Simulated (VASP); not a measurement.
# BeS (F-43m) in VASP: notebook

The runs below take BeS through single point, relaxation of the atoms, with PBEsol.

Everything below comes from runs of VASP 6.6.1. Logs are shortened: lines on timing, memory, paths and dates and some standing lists are left out, and cuts for length are marked.

### Step 1. The cell of the first run

The structure is cubic, space group F-43m (No. 216). The conventional cell has a = 4.789 Å, b = 4.789 Å, c = 4.789 Å, α = 90.00°, β = 90.00°, γ = 90.00°. Be (site symmetry -43m) has 4 S at 2.07 Å within 2.7 Å. S (site symmetry -43m) has 4 Be at 2.07 Å within 2.7 Å.

### Step 2. Single point, PBEsol (strained cell)

File INCAR:

```
  PREC = Accurate
  ENCUT = 600
  EDIFF = 1E-6
  ISMEAR = 0
  SIGMA = 0.02
  LREAL = F
  LASPH = T
  NELM = 120
  ALGO = Normal
  ISIF = 2
  LWAVE = F
  LCHARG = F
  GGA = PS
  NBANDS = 11
  GGA_COMPAT = F
```

File KPOINTS:

```
Automatic mesh
0
Gamma
  8 8 8
```

File POSCAR:

```
BeS
1.0
    0.0000000000      2.3946769380      2.3946769380
    2.3946769380      0.0000000000      2.3946769380
    2.3946769380      2.3946769380      0.0000000000
Be S
1 1
Direct
    0.0000000000      0.0000000000      0.0000000000
    0.2500000000      0.2500000000      0.2500000000
```

Potentials or basis: VASP PAW PBE potentials, release 64 (Be, S).

Started as:

```sh
cat potpaw_PBE.64/Be/POTCAR potpaw_PBE.64/S/POTCAR > POTCAR
mpirun -np 1 vasp_std > vasp.out
```

OUTCAR:

```text
PREC = Accurate
   ENCUT = 600
   EDIFF = 1E-6
   ISMEAR = 0
   LREAL = F
   LASPH = T
   NELM = 120
   ISIF = 2
   GGA = PS

 ion  position               nearest neighbor table
   1  0.000  0.000  0.000-   2 2.07   2 2.07   2 2.07   2 2.07
   2  0.250  0.250  0.250-   1 2.07   1 2.07   1 2.07   1 2.07

  LATTYP: Found a face centered cubic cell.
 ALAT       =     4.7893538760

  Lattice vectors:

 A1 = (   0.0000000000,   2.3946769380,   2.3946769380)
 A2 = (   2.3946769380,   0.0000000000,   2.3946769380)
 A3 = (   2.3946769380,   2.3946769380,   0.0000000000)

Analysis of symmetry for initial positions (statically):
=====================================================================
 Subroutine PRICEL returns:
 Original cell was already a primitive cell.

 Routine SETGRP: Setting up the symmetry group for a
 face centered cubic supercell.

 Subroutine GETGRP returns: Found 24 space group operations
 (whereof 24 operations were pure point group operations)
 out of a pool of 48 trial point group operations.

The static configuration has the point symmetry T_d .

Analysis of symmetry for dynamics (positions and initial velocities):
=====================================================================
 Subroutine PRICEL returns:
 Original cell was already a primitive cell.

 Routine SETGRP: Setting up the symmetry group for a
 face centered cubic supercell.

 Subroutine GETGRP returns: Found 24 space group operations
 (whereof 24 operations were pure point group operations)
 out of a pool of 48 trial point group operations.

The dynamic configuration has the point symmetry T_d .

 Subroutine INISYM returns: Found 24 space group operations
 (whereof 24 operations are pure point group operations),
 and found     1 'primitive' translations

----------------------------------------------------------------------------------------

                                     Primitive cell

  volume of cell :      27.4644

  direct lattice vectors                    reciprocal lattice vectors
     0.000000000  2.394676938  2.394676938    -0.208796432  0.208796432  0.208796432
     2.394676938  0.000000000  2.394676938     0.208796432 -0.208796432  0.208796432
     2.394676938  2.394676938  0.000000000     0.208796432  0.208796432 -0.208796432

  length of vectors
     3.386584603  3.386584603  3.386584603     0.361646028  0.361646028  0.361646028

  position of ions in fractional coordinates (direct lattice)
     0.000000000  0.000000000  0.000000000
     0.250000000  0.250000000  0.250000000

  ion indices of the primitive-cell ions
   primitive index   ion index
                 1           1
                 2           2

----------------------------------------------------------------------------------------

 KPOINTS: Automatic mesh

Automatic generation of k-mesh.
 Grid dimensions read from file:
 generate k-points for:    8    8    8

 Generating k-lattice:

  Cartesian coordinates                     Fractional coordinates (reciprocal lattice)
    -0.026099554  0.026099554  0.026099554     0.125000000  0.000000000  0.000000000
     0.026099554 -0.026099554  0.026099554     0.000000000  0.125000000  0.000000000
     0.026099554  0.026099554 -0.026099554     0.000000000  0.000000000  0.125000000

  Length of vectors
     0.045205754  0.045205754  0.045205754

  Shift w.r.t. Gamma in fractional coordinates (k-lattice)
     0.000000000  0.000000000  0.000000000

 Subroutine IBZKPT returns following result:
 ===========================================

 Found     29 irreducible k-points:

 Following reciprocal coordinates:
            Coordinates               Weight
  0.000000  0.000000  0.000000      1.000000
  0.125000  0.000000  0.000000      8.000000
  0.250000  0.000000  0.000000      8.000000
  0.375000  0.000000  0.000000      8.000000
  0.500000  0.000000  0.000000      4.000000
  0.125000  0.125000  0.000000      6.000000
[... 16 lines left out ...]
  0.500000  0.250000  0.125000     48.000000
 -0.375000  0.250000  0.125000     24.000000
 [... further k-points ...]
   k-points           NKPTS =     29   k-points in BZ     NKDIM =     29   number of bands    NBANDS=     11
   number of dos      NEDOS =    301   number of ions     NIONS =      2
   total plane-waves  NPLWV =  21952
   dimension x,y,z NGX =    28 NGY =   28 NGZ =   28
   dimension x,y,z NGXF=    56 NGYF=   56 NGZF=   56
   ions per type =               1   1
   NGX,Y,Z   is equivalent  to a cutoff of  13.75, 13.75, 13.75 a.u.
   NGXF,Y,Z  is equivalent  to a cutoff of  27.49, 27.49, 27.49 a.u.
 SYSTEM =  unknown system
   PREC   = accura    normal or accurate (medium, high low for compatibility)
   ISTART =      0    job   : 0-new  1-cont  2-samecut
   ICHARG =      2    charge: 1-file 2-atom 10-const
   ISPIN  =      1    spin polarized calculation?
   LNONCOLLINEAR =      F non collinear calculations
   LSORBIT =      F    spin-orbit coupling
   LASPH  =      T    aspherical Exc in radial PAW
   ENCUT  =  600.0 eV  44.10 Ry    6.64 a.u.   6.76  6.76  6.76*2*pi/ulx,y,z
   NELM   =    120;   NELMIN=  2; NELMDL= -5     # of ELM steps
   EDIFF  = 0.1E-05   stopping-criterion for ELM
   LREAL  =      F    real-space projection
   EDIFFG = 0.1E-04   stopping-criterion for IOM
   NSW    =      0    number of steps for IOM
   IBRION =     -1    ionic relax: 0-MD 1-quasi-New 2-CG
   NFREE  =      0    steps in history (QN), initial steepest desc. (CG)
   ISIF   =      2    stress and relaxation
   ISYM   =      2    0-nonsym 1-usesym 2-fastsym
   POTIM  = 0.5000    time-step for ionic-motion
   TEBEG  =    0.0;   TEEND  =   0.0 temperature during run
   PSTRESS=    0.0 pullay stress
   NELECT =       8.0000    total number of electrons
   NUPDOWN=      -1.0000    fix difference up-down
   EMIN   =  10.00;   EMAX   =-10.00  energy-range for DOS
   EFERMI =   0.00;   METHOD = LEGACY
   ISMEAR =     0;   SIGMA  =   0.02  broadening in eV -4-tet -1-fermi 0-gaus
   EFERMI_NEDOS =   21; number of points for ismear=-14 and -15
   IALGO  =     38    algorithm
   IMIX   =      4    mixing-type and parameters
     AMIX     =   0.40;   BMIX     =  1.00
     AMIX_MAG =   1.60;   BMIX_MAG =  1.00
  volume/ion in A,a.u.               =      13.73        92.67
  Fermi-wavevector in a.u.,A,eV,Ry     =   1.085212  2.050753 16.023377  1.177685
  Thomas-Fermi vector in A             =   2.221320
   LORBIT       =      0    0 simple, 1 ext, 2 COOP (PROOUT), +10 PAW based schemes
   GGA     = PS    functional components
   LHFCALC =     F    Hartree Fock is set to
   AEXX    =    0.0000 exact exchange contribution
   IVDW    =     0    specifies the selected vdW correction
   LEPSILON=     F    determine dielectric tensor
   LRPA    =     F    only Hartree local field effects (RPA)
 non-spin polarized calculation
 Gauss-broadening in eV      SIGMA  =   0.02
  energy-cutoff  :      600.00
  volume of cell :       27.46
 maximum number of plane-waves:       941
   NGX = 13   NGY = 13   NGZ = 13

 number of electron       8.0000001 magnetization

 Free energy of the ion-electron system (eV)
  ---------------------------------------------------
  ext. energy  EPLUGINS =         0.00000000
  ---------------------------------------------------
  free energy    TOTEN  =       -10.55525095 eV

  energy without entropy =      -10.55525095  energy(sigma->0) =      -10.55525095

 E-fermi :   4.6966     XC(G=0): -10.0559

 val. band max:        4.5433212594   @ k =   0.0000   0.0000   0.0000
 cond. band min:       7.3834227495   @ k =   0.5000   0.5000   0.0000
 fundamental gap:      2.8401014901
 Fermi energy:         4.6966333222

 k-point     1 :       0.0000    0.0000    0.0000
  band No.  band energies     occupation
      1      -9.4359      2.00000
      2       4.5433      2.00000
      3       4.5433      2.00000
      4       4.5433      2.00000
      5      10.1329      0.00000
      6      10.1329      0.00000
      7      10.1329      0.00000
      8      10.5699      0.00000
      9      17.4131      0.00000
     10      17.4131      0.00000
     11      19.5118      0.00000

 k-point     2 :       0.1250    0.0000    0.0000
  band No.  band energies     occupation
      1      -9.2476      2.00000
      2       3.2738      2.00000
      3       4.3285      2.00000
      4       4.3285      2.00000
      5      10.1253      0.00000
      6      10.5100      0.00000
      7      10.5100      0.00000
      8      11.8585      0.00000
      9      16.6649      0.00000
     10      16.6649      0.00000
     11      19.2345      0.00000

 k-point     3 :       0.2500    0.0000    0.0000
  band No.  band energies     occupation
      1      -8.7257      2.00000
      2       1.0621      2.00000
      3       3.9054      2.00000
      4       3.9054      2.00000
      5      10.1056      0.00000
      6      11.0679      0.00000
      7      11.0679      0.00000
      8      13.9781      0.00000
      9      16.4158      0.00000
     10      16.4158      0.00000
     11      18.7723      0.00000

 k-point     4 :       0.3750    0.0000    0.0000
  band No.  band energies     occupation
      1      -8.0524      2.00000
      2      -0.7980      2.00000
      3       3.5684      2.00000
      4       3.5684      2.00000
      5      10.0743      0.00000
      6      11.1043      0.00000
      7      11.1043      0.00000
      8      15.3535      0.00000
      9      17.8528      0.00000
     10      17.8528      0.00000
     11      19.0985      0.00000
[... 239 lines left out ...]
 k-point    22 :       0.3750    0.2500    0.1250
  band No.  band energies     occupation
      1      -8.2971      2.00000
      2       0.8345      2.00000
      3       2.2527      2.00000
      4       3.3493      2.00000
      5       9.9762      0.00000
      6      11.8026      0.00000
      7      12.0685      0.00000
      8      13.1715      0.00000
      9      16.2707      0.00000
     10      19.1115      0.00000
     11      20.6854      0.00000

 k-point    23 :       0.5000    0.2500    0.1250
  band No.  band energies     occupation
      1      -7.7009      2.00000
      2      -0.4090      2.00000
      3       1.7019      2.00000
      4       2.8415      2.00000
      5      10.4365      0.00000
      6      11.3233      0.00000
      7      13.0958      0.00000
      8      13.8860      0.00000
      9      17.2988      0.00000
     10      19.1173      0.00000
     11      21.2844      0.00000

 k-point    24 :      -0.3750    0.2500    0.1250
  band No.  band energies     occupation
      1      -7.3956      2.00000
      2      -1.0104      2.00000
      3       1.6111      2.00000
      4       2.5765      2.00000
      5      10.4911      0.00000
      6      11.1359      0.00000
      7      13.8005      0.00000
      8      15.1383      0.00000
      9      16.0541      0.00000
     10      20.0721      0.00000
     11      20.7065      0.00000

 [... further k-points ...]

------------------------ aborting loop because EDIFF is reached ----------------------------------------

  FORCE on cell =-STRESS in cart. coord.  units (eV):
  Direction    XX          YY          ZZ          XY          YZ          ZX
  --------------------------------------------------------------------------------------
  -------------------------------------------------------------------------------------
  Total        0.5689907      0.5689907      0.5689907     -0.0000000     -0.0000000      0.0000000
  in kB       33.1928792     33.1928792     33.1928792     -0.0000000     -0.0000000      0.0000000
  external PRESSURE =      33.1928792 kB  Pullay stress =       0.0000000 kB

 VOLUME and BASIS-vectors are now :
 -----------------------------------------------------------------------------
  energy-cutoff  :      600.00
  volume of cell :       27.46
      direct lattice vectors                 reciprocal lattice vectors
     0.000000000  2.394676938  2.394676938    -0.208796432  0.208796432  0.208796432
     2.394676938  0.000000000  2.394676938     0.208796432 -0.208796432  0.208796432
     2.394676938  2.394676938  0.000000000     0.208796432  0.208796432 -0.208796432

 POSITION                                       TOTAL-FORCE (eV/Angst)
 -----------------------------------------------------------------------------------
      0.00000      0.00000      0.00000        -0.000000     -0.000000      0.000000
      1.19734      1.19734      1.19734         0.000000      0.000000     -0.000000
 -----------------------------------------------------------------------------------
    total drift:                               -0.000000     -0.000000     -0.000000

  FREE ENERGIE OF THE ION-ELECTRON SYSTEM (eV)
  ---------------------------------------------------
  free  energy   TOTEN  =       -10.5552509472 eV

  energy  without entropy=      -10.5552509472  energy(sigma->0) =      -10.55525095
```

Run time: 24 s. Hardware: 1 thread of Intel Xeon 8259CL, shared host; peak memory 0.15 GiB.

Results:

| Item | Value |
| --- | --- |
| Free energy | -10.5553 eV |
| Pressure | 3.3 GPa |
| Band gap on the k mesh | 2.84 eV (least direct gap 5.59 eV) |

Levels at points of the mesh, in eV from the valence-band top:
| k point | band 2 | band 3 | band 4 | band 5 | band 6 | band 7 |
| --- | --- | --- | --- | --- | --- | --- |
| (0.00, 0.00, 0.00) | 0.00 | 0.00 | 0.00 | 5.59 | 5.59 | 5.59 |
| (0.50, 0.00, 0.00) | -6.11 | -1.10 | -1.10 | 5.51 | 6.47 | 6.47 |
| (0.50, 0.50, 0.00) | -5.27 | -2.81 | -2.81 | 2.84 | 4.78 | 13.06 |

Caveat: the cell differs from its parent crystal (strained cell); the cell stands under pressure; the PAW data sets were made with another functional, which shifts forces and pressure a little. A k mesh can miss the band edges.

### Step 3. Relaxation of the atoms, PBEsol (strained cell)

File INCAR:

```
PREC = Accurate
ENCUT = 520
EDIFF = 1E-7
ISMEAR = 0
SIGMA = 0.02
LREAL = F
LASPH = T
NELM = 120
ALGO = Normal
ISIF = 2
LWAVE = F
LCHARG = F
GGA = PS
IBRION = 2
NSW = 60
EDIFFG = -0.002
GGA_COMPAT = F
NELMIN = 4
```

File KPOINTS:

```
regular mesh
0
Gamma
  8 8 8
```

POSCAR is that of step 2.

Potentials or basis: VASP PAW PBE potentials, release 64 (Be, S).

Started as:

```sh
cat potpaw_PBE.64/Be/POTCAR potpaw_PBE.64/S/POTCAR > POTCAR
mpirun -np 1 vasp_std > vasp.out
```

Wall time 18 s (1 thread of Intel Xeon 8259CL, shared host); peak memory 0.15 GiB.

The run converged. Its results:

```yaml
Free_energy: -10.5550 eV
Pressure_after_relaxing: 3.3 GPa
Band_gap_on_the_k_mesh: 2.84 eV (least direct gap 5.59 eV)
```

Final structure:
```xyz
2
Lattice="0.0000 2.3947 2.3947 2.3947 0.0000 2.3947 2.3947 2.3947 0.0000" Properties=species:S:1:pos:R:3 pbc="T T T"
Be    0.0000    0.0000    0.0000
S     1.1973    1.1973    1.1973
```

Levels at points of the mesh, in eV from the valence-band top:
```
           k point  band 2  band 3  band 4  band 5  band 6  band 7
(0.00, 0.00, 0.00)    0.00    0.00    0.00    5.59    5.59    5.59
(0.50, 0.00, 0.00)   -6.11   -1.10   -1.10    5.51    6.47    6.47
(0.50, 0.50, 0.00)   -5.27   -2.81   -2.81    2.84    4.77   13.06
```

Caveat: the cell differs from its parent crystal (strained cell); the relaxation stopped at its first step, so nothing moved; the PAW data sets were made with another functional, which shifts forces and pressure a little. A k mesh can miss the band edges.
